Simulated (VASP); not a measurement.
Input of a VASP 6.6.1 run:

The input INCAR:

```
ALGO = Normal
EDIFF = 1E-6
ENCUT = 600
GGA = PE
GGA_COMPAT = False
ISIF = 2
ISMEAR = 0
LASPH = True
LCHARG = False
LMAXMIX = 6
LREAL = False
LWAVE = False
NBANDS = 24
NELM = 200
PREC = Accurate
SIGMA = 0.1
```

File KPOINTS:

```
Automatic mesh
0
Gamma
  10 10 10
  0.5 0.5 0.5
```

File POSCAR:

```
Ho3O
1.0
    4.5478408019      0.0000000000      0.0000000000
    0.0000000000      4.5478408019      0.0000000000
    0.0000000000      0.0000000000      4.5478408019
Ho O
3 1
Direct
    0.5000000000      0.0000000000      0.0000000000
    0.0000000000      0.5000000000      0.0000000000
    0.0000000000      0.0000000000      0.5000000000
    0.5000000000      0.5000000000      0.5000000000
```

Potentials or basis: VASP PAW PBE potentials, release 64 (Ho_3, O), 4f in core.

Launch:

```bash
$ cat potpaw_PBE.64/Ho_3/POTCAR potpaw_PBE.64/O/POTCAR > POTCAR
$ mpirun -np 1 vasp_std > vasp.out
```

(1) What does it give for the pressure?

(2) What does it give for the band gap on the k mesh?

Answers

(1) 0.5 GPa.

(2) zero (an odd number of electrons rules out a gap without spin polarisation).

Caveat: spin-orbit coupling is left out, which moves the levels of the heavy elements; the 4f electrons are frozen in the core, so they carry no moment and show no levels; the run has no spin polarisation.

The PBE single point behind this (4 atoms in its input) took 40 s (wall time) on one MPI rank of AMD EPYC 9R45 (Zen 5). The host was shared with other jobs.
